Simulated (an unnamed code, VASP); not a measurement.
## CdI2: VASP beside the unnamed code

The input INCAR:

```
SYSTEM = CdI2
PREC     = Accurate       ! precision mode
ENCUT    = 500            ! plane-wave cutoff, eV
EDIFF    = 1E-6           ! SCF threshold, eV
ISMEAR   = 0              ! smearing method
SIGMA    = 0.05           ! smearing width, eV
LREAL    = .FALSE.        ! projectors in reciprocal space
LASPH    = .TRUE.         ! aspherical terms in the spheres
NELM     = 120            ! most SCF steps
ALGO     = Normal         ! electronic algorithm
ISIF     = 2              ! what is computed and relaxed
LWAVE    = .FALSE.        ! write WAVECAR
LCHARG   = .TRUE.         ! write CHGCAR
GGA      = PS             ! functional
LELF     = .TRUE.         ! ELF
LVHAR    = .TRUE.       
NBANDS   = 35             ! bands
GGA_COMPAT= .FALSE.
```

Contents of KPOINTS:

```
Automatic mesh
0
G
  7 7 2
  0 0 0
```

Contents of POSCAR:

```
CdI2
1.0
   -4.2214347067      0.0000000000      0.0000000000
   -2.1107173534     -3.6558696964      0.0000000000
    0.0000000000      0.0000000000     13.7977823597
Cd I
2 4
Direct
    0.0000000000      1.0000000000      0.2527178281
    0.0000000000      1.0000000000      0.7581534842
    0.3333333333      0.3333333333      0.8816221891
    0.3333333333      0.3333333333      0.3761865330
    0.6666666667      0.6666666667      0.1292491231
    0.6666666667      0.6666666667      0.6346847792
```

Input for the unnamed code:

```yaml
crystal:
  lattice:
    - [-4.2214347067, 0.0, 0.0]
    - [-2.1107173534, -3.6558696964, 0.0]
    - [0.0, 0.0, 13.7977823597]
  atoms:
    - { symbol: Cd, position: [0.0, 1.0, 0.2527178281] }
    - { symbol: Cd, position: [0.0, 1.0, 0.7581534842] }
    - { symbol: I, position: [0.3333333333, 0.3333333333, 0.8816221891] }
    - { symbol: I, position: [0.3333333333, 0.3333333333, 0.376186533] }
    - { symbol: I, position: [0.6666666667, 0.6666666667, 0.1292491231] }
    - { symbol: I, position: [0.6666666667, 0.6666666667, 0.6346847792] }
basis:
  ecutwfc: 420
kpoints:
  mp_grid: { grid: [7, 7, 2] }
hamiltonian:
  xc: pbesol
scf:
  occupations: { method: gaussian, width: 0.05 }
output:
  forces: true
  stress: true
  eigenvalues: true
```

Alike in both runs: task single point; functional PBEsol; k mesh 7 × 7 × 2; occupations gaussian, width 0.05 eV; no spin polarisation.

```csv
,VASP,unnamed code
version,VASP 6.6.1,unnamed code
potentials or method,"VASP PAW PBE potentials, release 64 (Cd, I)","scalar-relativistic, plane waves, PAW"
plane-wave cutoff (eV),500,420
valence electrons in the cell,52,108
```

The unnamed code gave:

* gap on the k mesh at the Fermi level (eV): 2.36
* least direct gap on the mesh (eV): 2.44
* pressure (GPa): 0.0
* rms of the force components (eV/Å): 0.008

**Question.** Which values does VASP return?

**Answer.** gap on the k mesh at the Fermi level (eV): 2.35; least direct gap on the mesh (eV): 2.43; pressure (GPa): 0.2; rms of the force components (eV/Å): 0.009.

VASP's potentials were made for PBE, not for PBEsol. Atom by atom the forces differ by 0.013 eV/Å (rms over components). VASP's potentials hold 52 valence electrons a cell and the unnamed code's 108, so a difference there can come from the potentials and not from the codes.

Spin-orbit coupling is off throughout.

Run times:

- unnamed code: 4.3 s of wall time on 2 threads of an Intel Xeon at 2.8 GHz (Skylake/Cascade Lake), started by `dft run input.yaml --threads 2 --pin off --max-ram 5120MiB --backend cpu --events-out ev --progress --plain --runs-dir out`.

Each time is that of a single run on a host shared with other jobs, which can slow it. A time includes anything else that the run computed. The unnamed code was a development build. These times show the scale of the cost.
